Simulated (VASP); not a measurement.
A run of VASP 6.6.1 is set up as follows.

Contents of INCAR:

```
SYSTEM = CdS
PREC = Accurate
ENCUT = 500
EDIFF = 1E-6
ISMEAR = 0
SIGMA = 0.02
LREAL = .False.
LASPH = .True.
NELM = 120
ALGO = Normal
ISIF = 2
LWAVE = .False.
LCHARG = .False.
GGA = PE
NBANDS = 26
GGA_COMPAT = .False.
```

File KPOINTS:

```
Automatic mesh
0
Gamma
  6 6 6
  0 0 0
```

File POSCAR:

```
CdS
1.0
    4.1909898884      0.0000000000      0.0000000000
    0.0000000000      4.1909898884      0.0000000000
    0.0000000000      0.0000000000      5.9269547603
Cd S
2 2
Direct
    0.0000000000      0.0000000000      0.0000000000
    0.5000000000      0.5000000000      0.5000000000
    0.0000000000      0.5000000000      0.2500000000
    0.5000000000      0.0000000000      0.7500000000
```

Potentials or basis: VASP PAW PBE potentials, release 64 (Cd, S).

Launch:

```bash
$ cat potpaw_PBE.64/Cd/POTCAR potpaw_PBE.64/S/POTCAR > POTCAR
$ mpirun -np 1 vasp_std > vasp.out
```

Problem. Estimate the band gap on the k mesh.

Solution. 1.04 eV.

Problem. What does it give for the pressure?

Solution. 0.3 GPa.

The PBE single point behind this (4 atoms in its input) took 75 s (wall time) on one MPI rank of Intel Xeon 8481C. The host was shared with other jobs, which can slow a run.
